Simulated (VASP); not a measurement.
Input of a VASP 6.6.1 run:

The input INCAR:

```
PREC = Accurate
ENCUT = 500
EDIFF = 1E-7
ISMEAR = -1
SIGMA = 0.1
LREAL = False
LASPH = True
NELM = 120
ALGO = Normal
ISIF = 3
LWAVE = False
LCHARG = False
GGA = PE
IBRION = 2
NSW = 80
EDIFFG = -0.01
PSTRESS = 40.0
GGA_COMPAT = False
NELMIN = 4
```

Contents of KPOINTS:

```
regular mesh
0
Gamma
  14 14 14
```

Contents of POSCAR:

```
Ir
1.0
    0.0000000000      1.9156000000      1.9156000000
    1.9156000000      0.0000000000      1.9156000000
    1.9156000000      1.9156000000      0.0000000000
Ir
1
Direct
    0.0000000000      0.0000000000      0.0000000000
```

Potentials or basis: VASP PAW PBE potentials, release 64 (Ir).

Command:

```sh
$ cat potpaw_PBE.64/Ir/POTCAR > POTCAR
$ mpirun -np 1 vasp_std > vasp.out
```

Predict the space group after relaxing (to 0.1 Å).

Fm-3m (No. 225).

Predict the relaxed cell.

a = 2.729 Å, b = 2.729 Å, c = 2.729 Å, α = 60.00°, β = 60.00°, γ = 60.00°.

Final structure:
```
Ir
1.0
     0.00000    1.92975    1.92975
     1.92975    0.00000    1.92975
     1.92975    1.92975    0.00000
Ir
1
Direct
  0.00000 0.00000 0.00000
```

 PBE usually gives volumes a little too large and moduli too small.

The PBE cell relaxation behind this needed 33 s of wall time on one MPI rank of Intel Xeon 8481C. The host was shared with other jobs, which can slow a run.
